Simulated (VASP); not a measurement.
Runs of VASP 6.6.1 on BP. The structure is that of space group F-43m (No. 216), or close to it. The cells are those of the table. 

```tsv
level	cell	k mesh	smearing	grid for exact exchange (PRECFOCK)	share of exact exchange	screening parameter	gap on the mesh (eV)	pressure (GPa)	largest force (eV/Å)
HSE06	a = 3.208 Å, angles 60.0°, 2 atoms	6 × 6 × 6	gaussian 0.01 eV	Normal	0.25	0.2079 1/Å	2.06	-1.9	-
r2SCAN	a = 3.208, b = 3.208, c = 3.232 Å, angles 59.8, 59.8, 59.5°, 2 atoms	10 × 10 × 10	gaussian 0.01 eV	-	-	-	1.36	-0.5	-
PBE	a = 3.246 Å, angles 62.5°, 2 atoms	10 × 10 × 10	fermi-dirac 0.02 eV	-	-	-	1.08	-11.1	0.04
PBE	a = 3.208, b = 3.208, c = 3.232 Å, angles 59.8, 59.8, 59.5°, 2 atoms	10 × 10 × 10	fermi-dirac 0.02 eV	-	-	-	(c)	1.1	0.01
r2SCAN	a = 3.316 Å, angles 57.9°, 2 atoms	10 × 10 × 10	gaussian 0.01 eV	-	-	-	1.33	-7.7	0.01
r2SCAN	a = 3.246 Å, angles 62.5°, 2 atoms	10 × 10 × 10	gaussian 0.01 eV	-	-	-	1.27	(b)	-
HSE06	a = 3.160 Å, angles 60.0°, 2 atoms	6 × 6 × 6	gaussian 0.01 eV	Normal	0.25	0.2079 1/Å	1.97	6.4	-
HSE06	a = 3.171, b = 3.171, c = 3.080 Å, angles 61.0, 61.0, 58.1°, 2 atoms	6 × 6 × 6	gaussian 0.01 eV	Normal	0.25	0.2079 1/Å	(a)	10.4	-
r2SCAN	a = 3.171, b = 3.171, c = 3.080 Å, angles 61.0, 61.0, 58.1°, 2 atoms	10 × 10 × 10	gaussian 0.01 eV	-	-	-	0.89	11.9	-
```

Alike in all rows: task single point; potentials or basis VASP PAW PBE potentials, release 64 (B, P); no spin polarisation; cutoff (eV) 520.

Question: Fill in the values left out.

Answer: (a) 1.50; (b) -12.8; (c) 1.16.

Caveats: the PAW data sets were made with another functional, which shifts forces and pressure a little (at least some runs); the cell stands under tension (at least some runs); the cell stands under pressure (at least some runs).

A k mesh can miss the band edges.

Wall times with 2 atoms in the input: PBE single point (2 runs), 7.4 to 10 s each; r2SCAN single point (4 runs), 22 to 59 s each; HSE06 single point (3 runs), 2.4 to 4.4 min each. They ran on one MPI rank of Intel Xeon 6975P-C (Granite Rapids). Launch command: `mpirun -np 1 vasp_std > vasp.out`. The times give a sense of scale, and aren't a controlled comparison. The hosts were shared, so the times are rough.
